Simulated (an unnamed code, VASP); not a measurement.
# BaTiO3: VASP beside the unnamed code

```
Ba Ti O
1.0
     4.31349    0.00000    0.00000
     0.00000    4.31349    0.00000
     0.00000    0.00000    3.67458
Ba Ti O
1 1 3
Direct
  0.00000 0.00000 0.00000
  0.50000 0.50000 0.50000
  0.50000 0.50000 0.00000
  0.50000 0.00000 0.50000
  0.00000 0.50000 0.50000
```

Change from the starting cell: strain +0.080 along x and y, -0.080 along z, atoms carried along.

Alike in both runs: task single point; functional r2SCAN; k mesh 8 × 8 × 8; occupations gaussian, width 0.05 eV; no spin polarisation.

|  | VASP | unnamed code |
| --- | --- | --- |
| version | VASP 6.6.1 | unnamed code |
| potentials or method | VASP PAW PBE potentials, release 64 (Ba_sv, Ti_sv, O) | scalar-relativistic, plane waves, PAW |
| plane-wave cutoff (eV) | 520 | 500 |
| valence electrons in the cell | 40 | 40 |

|  | VASP | unnamed code | unnamed code less VASP |
| --- | --- | --- | --- |
| gap on the k mesh at the Fermi level (eV) | 1.73 | 1.74 | +0.016 |
| least direct gap on the mesh (eV) | 1.90 | 1.90 | +0.003 |
| pressure (GPa) | -3.8 | -5.4 | -1.61 |
| traceless stress, the component that is largest in VASP (GPa) | 22.40 | 21.80 | -0.601 |

VASP's potentials were made for PBE, not for r2SCAN.

Neither program's run includes spin-orbit coupling.

Time and hardware:

|  | VASP | unnamed code |
| --- | --- | --- |
| wall time | not given | 8 s |
| run on | 1 core | 2 threads |
| processor | Intel Xeon 8259CL | Arm Neoverse V2 |
| launch command | `mpirun -np 1 vasp_std > vasp.out` | `dft run input.yaml --threads 2 --pin off --max-ram 5120MiB --backend cpu --events-out ev --progress --plain --runs-dir out` |

Each run was timed once on a shared host, so it is rough. A run may also have computed things that aren't shown. The unnamed code was a development build.
